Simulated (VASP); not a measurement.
# Zn26S27 (a cell with a defect) in VASP: single point with PBE

Aim: the single point of Zn26S27 (a cell with a defect) with PBE.

Program: VASP 6.6.1. These are calculated values, not measurements. Logs are shortened: lines on timing, memory, paths and dates and some standing lists are left out, and cuts for length are marked.

### 1 The cell of the first run

The cell holds a defect, 53 atoms: a = 11.545 Å, b = 11.545 Å, c = 11.545 Å, α = 60.00°, β = 60.00°, γ = 60.00°.

### 2 Single point, PBE (atoms taken out, then relaxed in part)

File INCAR:

```
SYSTEM = Zn26S27
ALGO     = Normal         ! electronic algorithm
EDIFF    = 1E-6           ! SCF threshold, eV
ENCUT    = 520            ! plane-wave cutoff, eV
GGA      = PE             ! functional
ISIF     = 2              ! what is computed and relaxed
ISMEAR   = 0              ! smearing method
LASPH    = .True.         ! aspherical terms in the spheres
LCHARG   = .True.         ! write CHGCAR
LELF     = .True.         ! ELF
LREAL    = Auto         
LUSENCCL = .False.      
LVHAR    = .True.       
LWAVE    = .False.        ! write WAVECAR
NBANDS   = 269            ! bands
NELM     = 100            ! most SCF steps
PREC     = Accurate       ! precision mode
SIGMA    = 0.01           ! smearing width, eV
```

File KPOINTS:

```
k-points
0
Gamma
  2 2 2
  0 0 0
```

File POSCAR:

```
Zn26S27
1.0
    8.1634631417      0.0000000000      8.1634631417
    8.1634631417      8.1634631417      0.0000000000
    0.0000000000      8.1634631417      8.1634631417
Zn S
26 27
Direct
    0.3315242245      0.6639328657     -0.0015475586
    0.3316115795      0.0055067053     -0.0015020149
    0.6638826548      0.3315856634     -0.0015284176
    0.6665561613      0.6665457576     -0.0001223998
    0.6639947800      0.0055250720     -0.0015340891
    0.0055063433      0.3316128008     -0.0014951866
    0.0056297462      0.6639422894     -0.0015595682
    0.0000182360      0.0000345381     -0.0005116751
    0.3315425874      0.3315604159      0.3308128611
    0.3329686954      0.6665514824      0.3334466490
    0.3315613028      0.0055896860      0.3308647357
    0.6665502205      0.3329780073      0.3334397237
    0.6665643234      0.6665598081      0.3334425802
    0.6658396588      0.0004823582      0.3327352734
    0.0055936413      0.3315718782      0.3308495577
    0.0004739456      0.6658431434      0.3327438159
    0.0004945132      0.0004881900      0.3327280837
    0.3316077270      0.3316056203      0.6723739771
    0.3315315196      0.6639587393      0.6725048170
    0.3325929127      0.0000077831      0.6669245264
    0.6639403468      0.3315853214      0.6724529884
    0.6658067735      0.6658285194      0.6673942565
    0.6658360469      0.0004836019      0.6673741944
    0.0000050578      0.3325995696      0.6669269005
    0.0004812823      0.6658251143      0.6673739856
    0.0000179543      0.0000302561      0.6669016681
    0.2507308224      0.2507251238      0.2473191419
    0.2503977869      0.5828057643      0.2496945892
    0.2504169992      0.9166374106      0.2497004669
    0.5827849070      0.2504079667      0.2496965202
    0.5831619764      0.5831599487      0.2500513403
    0.5828072932      0.9166272648      0.2496985093
    0.9166336842      0.2504118235      0.2497030819
    0.9166377395      0.5828013742      0.2496953196
    0.9165342889      0.9165412287      0.2499396006
    0.2500510675      0.2500624658      0.5831433439
    0.2504057933      0.5828124877      0.5835188099
    0.2500537038      0.9162704350      0.5831669806
    0.5828055741      0.2504095886      0.5835140763
    0.5827868508      0.5827999495      0.5835292732
    0.5830322056      0.9165316677      0.5834360369
    0.9162664481      0.2500655641      0.5831605299
    0.9165190313      0.5830410914      0.5834387936
    0.9165371294      0.9165369467      0.5834274604
    0.2506766367      0.2506732851      0.9175363188
    0.2507605289      0.5803890007      0.9176313124
    0.2500531207      0.9162615498      0.9169596844
    0.5805245102      0.2506678978      0.9175953490
    0.5827805004      0.5828028359      0.9173095086
    0.5828185996      0.9166227355      0.9173026984
    0.9162427830      0.2500683815      0.9169617358
    0.9166370948      0.5828093003      0.9173023954
    0.9162908845      0.9162555027      0.9169513002
```

Potentials or basis: VASP PAW PBE potentials, release 64 (Zn, S).

On the command line:

```bash
$ cat potpaw_PBE.64/Zn/POTCAR potpaw_PBE.64/S/POTCAR > POTCAR
$ mpirun -np 1 vasp_std > vasp.out
```

OUTCAR:

```text
SYSTEM = Zn26S27
   EDIFF = 1E-6
   ENCUT = 520
   GGA = PE
   ISIF = 2
   ISMEAR = 0
   LASPH = .True.
   LREAL = Auto
   NELM = 100
   PREC = Accurate

 ion  position               nearest neighbor table
   1  0.332  0.664  0.998-  46 2.31  28 2.37  49 2.37  47 2.38
   2  0.332  0.006  0.998-  45 2.31  29 2.37  50 2.37  47 2.38
   3  0.664  0.332  0.998-  48 2.31  49 2.37  30 2.37  51 2.38
   4  0.667  0.667  1.000-  50 2.36  52 2.36  49 2.36  31 2.36
   5  0.664  0.006  0.998-  48 2.31  32 2.37  50 2.37  53 2.38
   6  0.006  0.332  0.999-  45 2.31  52 2.37  33 2.37  51 2.38
[... 36 lines left out ...]
  43  0.917  0.583  0.583-  24 2.36  25 2.36  16 2.36  22 2.36
  44  0.917  0.917  0.583-  26 2.36  17 2.36  23 2.36  25 2.36
  45  0.251  0.251  0.918-  18 2.31   2 2.31   6 2.31
  46  0.251  0.580  0.918-  19 2.31   1 2.31   7 2.31
  47  0.250  0.916  0.917-   8 2.36  20 2.36   1 2.38   2 2.38
  48  0.581  0.251  0.918-  21 2.31   5 2.31   3 2.31
  49  0.583  0.583  0.917-  22 2.36   4 2.36   3 2.37   1 2.37
  50  0.583  0.917  0.917-  23 2.36   4 2.36   2 2.37   5 2.37
  51  0.916  0.250  0.917-   8 2.36  24 2.36   6 2.38   3 2.38
  52  0.917  0.583  0.917-  25 2.36   4 2.36   6 2.37   7 2.37
  53  0.916  0.916  0.917-   8 2.36  26 2.36   5 2.38   7 2.38

  LATTYP: Found a face centered cubic cell.
 ALAT       =    16.3269262834

  Lattice vectors:

 A1 = (   8.1634631417,   0.0000000000,   8.1634631417)
 A2 = (   8.1634631417,   8.1634631417,   0.0000000000)
 A3 = (   0.0000000000,   8.1634631417,   8.1634631417)

Analysis of symmetry for initial positions (statically):
=====================================================================
 Subroutine PRICEL returns:
 Original cell was already a primitive cell.

 Routine SETGRP: Setting up the symmetry group for a
 face centered cubic supercell.

 Subroutine GETGRP returns: Found  1 space group operations
 (whereof  1 operations were pure point group operations)
 out of a pool of 48 trial point group operations.

The static configuration has the point symmetry C_1 .

Analysis of symmetry for dynamics (positions and initial velocities):
=====================================================================
 Subroutine PRICEL returns:
 Original cell was already a primitive cell.

 Routine SETGRP: Setting up the symmetry group for a
 face centered cubic supercell.

 Subroutine GETGRP returns: Found  1 space group operations
 (whereof  1 operations were pure point group operations)
 out of a pool of 48 trial point group operations.

The dynamic configuration has the point symmetry C_1 .

 Subroutine INISYM returns: Found  1 space group operations
 (whereof  1 operations are pure point group operations),
 and found     1 'primitive' translations

----------------------------------------------------------------------------------------

                                     Primitive cell

  volume of cell :    1088.0612

  direct lattice vectors                    reciprocal lattice vectors
     8.163463142  0.000000000  8.163463142     0.061248516 -0.061248516  0.061248516
     8.163463142  8.163463142  0.000000000     0.061248516  0.061248516 -0.061248516
     0.000000000  8.163463142  8.163463142    -0.061248516  0.061248516  0.061248516

  length of vectors
    11.544880291 11.544880291 11.544880291     0.106085541  0.106085541  0.106085541

  position of ions in fractional coordinates (direct lattice)
     0.331524225  0.663932866  0.998452441
     0.331611579  0.005506705  0.998497985
     0.663882655  0.331585663  0.998471582
     0.666556161  0.666545758  0.999877600
     0.663994780  0.005525072  0.998465911
     0.005506343  0.331612801  0.998504813
[... 45 lines left out ...]
     0.916637095  0.582809300  0.917302395
     0.916290885  0.916255503  0.916951300

  ion indices of the primitive-cell ions
   primitive index   ion index
                 1           1
                 2           2
                 3           3
                 4           4
                 5           5
                 6           6
[... 45 lines left out ...]
                52          52
                53          53

----------------------------------------------------------------------------------------

 KPOINTS: k-points

Automatic generation of k-mesh.
 Grid dimensions read from file:
 generate k-points for:    2    2    2

 Generating k-lattice:

  Cartesian coordinates                     Fractional coordinates (reciprocal lattice)
     0.030624258 -0.030624258  0.030624258     0.500000000  0.000000000  0.000000000
     0.030624258  0.030624258 -0.030624258     0.000000000  0.500000000  0.000000000
    -0.030624258  0.030624258  0.030624258     0.000000000  0.000000000  0.500000000

  Length of vectors
     0.053042770  0.053042770  0.053042770

  Shift w.r.t. Gamma in fractional coordinates (k-lattice)
     0.000000000  0.000000000  0.000000000

 Subroutine IBZKPT returns following result:
 ===========================================

 Found      8 irreducible k-points:

 Following reciprocal coordinates:
            Coordinates               Weight
  0.000000  0.000000  0.000000      1.000000
  0.500000  0.000000  0.000000      1.000000
  0.000000  0.500000  0.000000      1.000000
  0.000000  0.000000  0.500000      1.000000
  0.500000  0.500000  0.500000      1.000000
  0.500000  0.500000  0.000000      1.000000
  0.000000  0.500000  0.500000      1.000000
  0.500000  0.000000  0.500000      1.000000
   k-points           NKPTS =      8   k-points in BZ     NKDIM =      8   number of bands    NBANDS=    269
   number of dos      NEDOS =    301   number of ions     NIONS =     53
   total plane-waves  NPLWV = 729000
   dimension x,y,z NGX =    90 NGY =   90 NGZ =   90
   dimension x,y,z NGXF=   180 NGYF=  180 NGZF=  180
   ions per type =              26  27
   NGX,Y,Z   is equivalent  to a cutoff of  12.96, 12.96, 12.96 a.u.
   NGXF,Y,Z  is equivalent  to a cutoff of  25.92, 25.92, 25.92 a.u.
 SYSTEM =  Zn26S27
   PREC   = accura    normal or accurate (medium, high low for compatibility)
   ISTART =      0    job   : 0-new  1-cont  2-samecut
   ICHARG =      2    charge: 1-file 2-atom 10-const
   ISPIN  =      1    spin polarized calculation?
   LNONCOLLINEAR =      F non collinear calculations
   LSORBIT =      F    spin-orbit coupling
   LASPH  =      T    aspherical Exc in radial PAW
   ENCUT  =  520.0 eV  38.22 Ry    6.18 a.u.  21.47 21.47 21.47*2*pi/ulx,y,z
   NELM   =    100;   NELMIN=  2; NELMDL= -5     # of ELM steps
   EDIFF  = 0.1E-05   stopping-criterion for ELM
   LREAL  =      T    real-space projection
   EDIFFG = 0.1E-04   stopping-criterion for IOM
   NSW    =      0    number of steps for IOM
   IBRION =     -1    ionic relax: 0-MD 1-quasi-New 2-CG
   NFREE  =      0    steps in history (QN), initial steepest desc. (CG)
   ISIF   =      2    stress and relaxation
   ISYM   =      2    0-nonsym 1-usesym 2-fastsym
   POTIM  = 0.5000    time-step for ionic-motion
   TEBEG  =    0.0;   TEEND  =   0.0 temperature during run
   PSTRESS=    0.0 pullay stress
   NELECT =     474.0000    total number of electrons
   NUPDOWN=      -1.0000    fix difference up-down
   EMIN   =  10.00;   EMAX   =-10.00  energy-range for DOS
   EFERMI =   0.00;   METHOD = LEGACY
   ISMEAR =     0;   SIGMA  =   0.01  broadening in eV -4-tet -1-fermi 0-gaus
   EFERMI_NEDOS =   21; number of points for ismear=-14 and -15
   IALGO  =     38    algorithm
   IMIX   =      4    mixing-type and parameters
     AMIX     =   0.40;   BMIX     =  1.00
     AMIX_MAG =   1.60;   BMIX_MAG =  1.00
  volume/ion in A,a.u.               =      20.53       138.54
  Fermi-wavevector in a.u.,A,eV,Ry     =   1.241033  2.345211 20.955174  1.540162
  Thomas-Fermi vector in A             =   2.375448
   LORBIT       =      0    0 simple, 1 ext, 2 COOP (PROOUT), +10 PAW based schemes
   GGA     = PE    functional components
   LHFCALC =     F    Hartree Fock is set to
   AEXX    =    0.0000 exact exchange contribution
   IVDW    =     0    specifies the selected vdW correction
   LEPSILON=     F    determine dielectric tensor
   LRPA    =     F    only Hartree local field effects (RPA)
 non-spin polarized calculation
 Gauss-broadening in eV      SIGMA  =   0.01
  energy-cutoff  :      520.00
  volume of cell :     1088.06
 maximum number of plane-waves:     29363
 NGX is ok and might be reduce to    90

 number of electron     474.0000098 magnetization

 Free energy of the ion-electron system (eV)
  ---------------------------------------------------
  ext. energy  EPLUGINS =         0.00000000
  ---------------------------------------------------
  free energy    TOTEN  =      -179.81568253 eV

  energy without entropy =     -179.81032018  energy(sigma->0) =     -179.81300135

 E-fermi :   1.7269     XC(G=0):  -9.4419

 val. band max:        1.6496794163   @ k =   0.0000   0.5000   0.5000
 cond. band min:       1.7290140859   @ k =   0.0000   0.0000   0.5000
 fundamental gap:      0.0793346696
 Fermi energy:         1.7268509925

 k-point     1 :       0.0000    0.0000    0.0000
  band No.  band energies     occupation
      1     -11.1977      2.00000
      2     -10.6301      2.00000
      3     -10.6146      2.00000
      4     -10.6145      2.00000
      5     -10.6144      2.00000
      6     -10.5507      2.00000
[... 2005 lines left out ...]
    248       6.0207      0.00000
    249       6.0239      0.00000
 [bands above 249 left out]

------------------------ aborting loop because EDIFF is reached ----------------------------------------

  FORCE on cell =-STRESS in cart. coord.  units (eV):
  Direction    XX          YY          ZZ          XY          YZ          ZX
  --------------------------------------------------------------------------------------
  -------------------------------------------------------------------------------------
  Total       -2.2857113     -2.2871347     -2.2890553     -0.0011765     -0.0038748     -0.0074116
  in kB       -3.3657251     -3.3678211     -3.3706493     -0.0017324     -0.0057057     -0.0109136
  external PRESSURE =      -3.3680652 kB  Pullay stress =       0.0000000 kB

 VOLUME and BASIS-vectors are now :
 -----------------------------------------------------------------------------
  energy-cutoff  :      520.00
  volume of cell :     1088.06
      direct lattice vectors                 reciprocal lattice vectors
     8.163463142  0.000000000  8.163463142     0.061248516 -0.061248516  0.061248516
     8.163463142  8.163463142  0.000000000     0.061248516  0.061248516 -0.061248516
     0.000000000  8.163463142  8.163463142    -0.061248516  0.061248516  0.061248516

 POSITION                                       TOTAL-FORCE (eV/Angst)
 -----------------------------------------------------------------------------------
      8.12638     13.57082     10.85722        -0.004280     -0.004523     -0.016747
      2.75205      8.19616     10.85830         0.005597      0.005708     -0.020395
      8.12647     10.85787     13.57057        -0.004965     -0.018973     -0.004416
     10.88273     13.60379     13.60387        -0.000810     -0.000092      0.000025
      5.46560      8.19604     13.57144         0.017143      0.006019     -0.006451
      2.75206     10.85837      8.19621         0.005335     -0.020884      0.005441
[... 45 lines left out ...]
     12.24068     12.24611     14.97130         0.000234      0.001861     -0.008690
     14.95992     14.96532     14.96561         0.000459     -0.000391      0.000332
 -----------------------------------------------------------------------------------
    total drift:                                0.022871      0.007733      0.008382

  FREE ENERGIE OF THE ION-ELECTRON SYSTEM (eV)
  ---------------------------------------------------
  free  energy   TOTEN  =      -179.8156825262 eV

  energy  without entropy=     -179.8103201765  energy(sigma->0) =     -179.81300135
```

It took 12 min on 1 × NVIDIA H100 80GB with 1 thread of Intel Xeon Platinum 8481C at 2.70GHz (Sapphire Rapids), shared host; peak memory 2.8 GiB.

What came out:

| Property | Result |
| --- | --- |
| Free energy | -179.8157 eV |
| Pressure | -0.3 GPa |
| Largest force | 0.024 eV/Å |
| Band gap on the k mesh | zero (bands 237 and 238 overlap by 0.21 eV) |

Forces in eV/Å, atoms in the order of the input:
```
Zn  -0.004 -0.005 -0.017
Zn   0.006  0.006 -0.020
Zn  -0.005 -0.019 -0.004
Zn  -0.001  0.000  0.000
Zn   0.017  0.006 -0.006
Zn   0.005 -0.021  0.005
Zn   0.016 -0.005  0.005
Zn  -0.001  0.000  0.000
Zn  -0.018 -0.004 -0.005
Zn   0.001  0.000  0.001
Zn   0.005  0.016 -0.006
Zn   0.001  0.000 -0.001
Zn  -0.002 -0.001 -0.001
Zn  -0.001  0.000 -0.002
Zn   0.004 -0.006  0.017
Zn  -0.001 -0.002  0.000
Zn   0.002  0.000  0.000
Zn  -0.021  0.006  0.006
Zn  -0.005  0.016  0.005
Zn   0.000  0.001 -0.001
Zn  -0.006  0.005  0.018
Zn  -0.001  0.000  0.000
Zn  -0.001  0.002  0.000
Zn  -0.001 -0.001  0.001
Zn   0.000  0.001  0.002
Zn  -0.001  0.000  0.000
S    0.013 -0.013 -0.013
S    0.001  0.007  0.001
S   -0.009  0.000  0.002
S    0.002  0.001  0.008
S    0.001  0.001  0.001
S   -0.001 -0.001  0.007
S   -0.009  0.002  0.001
S   -0.001  0.007 -0.002
S    0.001  0.001  0.001
S    0.001  0.000  0.000
S    0.002  0.001 -0.010
S    0.001  0.001  0.001
S    0.003 -0.010  0.001
S    0.007 -0.001 -0.002
S    0.002  0.000  0.001
S    0.001  0.000  0.001
S    0.002  0.001  0.000
S    0.001  0.000  0.000
S    0.012  0.013  0.013
S   -0.015 -0.013  0.013
S    0.001  0.000  0.001
S   -0.014  0.014 -0.014
S    0.006  0.002  0.001
S    0.000 -0.009  0.001
S    0.001  0.001  0.000
S    0.000  0.002 -0.009
S    0.000  0.000  0.000
```

Levels at points of the mesh, in eV from the Fermi level:
| k point | band 234 | band 235 | band 236 | band 237 | band 238 | band 239 |
| --- | --- | --- | --- | --- | --- | --- |
| (0.00, 0.00, 0.00) | -0.26 | -0.26 | 0.13 | 0.13 | 0.13 | 2.15 |
| (0.50, 0.00, 0.00) | -0.48 | -0.19 | -0.19 | 0.00 | 0.00 | 3.19 |
| (0.00, 0.50, 0.00) | -0.48 | -0.19 | -0.19 | 0.00 | 0.00 | 3.19 |
| (0.00, 0.00, 0.50) | -0.48 | -0.19 | -0.19 | 0.00 | 0.00 | 3.19 |
| (0.50, 0.50, 0.50) | -0.48 | -0.19 | -0.19 | 0.00 | 0.00 | 3.19 |
| (0.50, 0.50, 0.00) | -0.50 | -0.32 | -0.30 | -0.08 | -0.08 | 3.57 |
| (0.00, 0.50, 0.50) | -0.50 | -0.32 | -0.30 | -0.08 | -0.08 | 3.57 |
| (0.50, 0.00, 0.50) | -0.50 | -0.32 | -0.30 | -0.08 | -0.08 | 3.57 |

Caveat: the cell differs from its parent crystal (atoms taken out, then relaxed in part).

The gap in the log of VASP goes by the Fermi energy; the results here count the filled bands.